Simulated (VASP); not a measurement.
**Ho2Sb2N: single point with PBE**

Ho2Sb2N:

```xyz
5
Lattice="5.7637 0.0000 0.0000 0.0000 5.7637 0.0000 0.0000 0.0000 4.1465" Properties=species:S:1:pos:R:3 pbc="T T T"
Ho    0.0000    2.8819    0.0000
Ho    2.8819    0.0000    0.0000
Sb    2.8819    2.8819    0.0000
Sb    0.0000    0.0000    2.0732
N     2.8819    2.8819    2.0732
```

The cell was generated, and may not be a known phase.

| Property | Result |
| --- | --- |
| Program | VASP 6.6.1 |
| Task | single point |
| Functional | PBE |
| Potentials or basis | VASP PAW PBE potentials, release 64 (Ho_3, Sb, N), 4f in core |
| Cutoff | 600 eV |
| k mesh | 3 × 3 × 3 |
| Occupations | gaussian, width 0.2 eV |
| Spin | no spin polarisation |

```yaml
Pressure: 0.2 GPa
Band_gap_on_the_k_mesh: zero (an odd number of electrons rules out a gap without spin polarisation)
```

Stress tensor (GPa, compression positive):
```
-0.14  0.00  0.00
 0.00 -0.14  0.00
 0.00  0.00  0.75
```

Levels at points of the mesh, in eV from the Fermi level:
```csv
k point,band 14,band 15,band 16,band 17,band 18,band 19
"(0.00, 0.00, 0.00)",-0.75,-0.24,-0.22,0.09,0.68,1.49
```

Run time: 39 s on 1 thread of Intel(R) Xeon(R) Platinum 8488C (Sapphire Rapids) (shared host), peak memory 0.27 GiB.

Caveat: the k points lie up to 0.51 Å⁻¹ apart, too coarse for converged energies and pressures of a metal; spin-orbit coupling is left out, which moves the levels of the heavy elements; the 4f electrons are frozen in the core, so they carry no moment and show no levels; the run has no spin polarisation. Spin polarisation is off, so any magnetic state and its effect on volume and gap are missing.
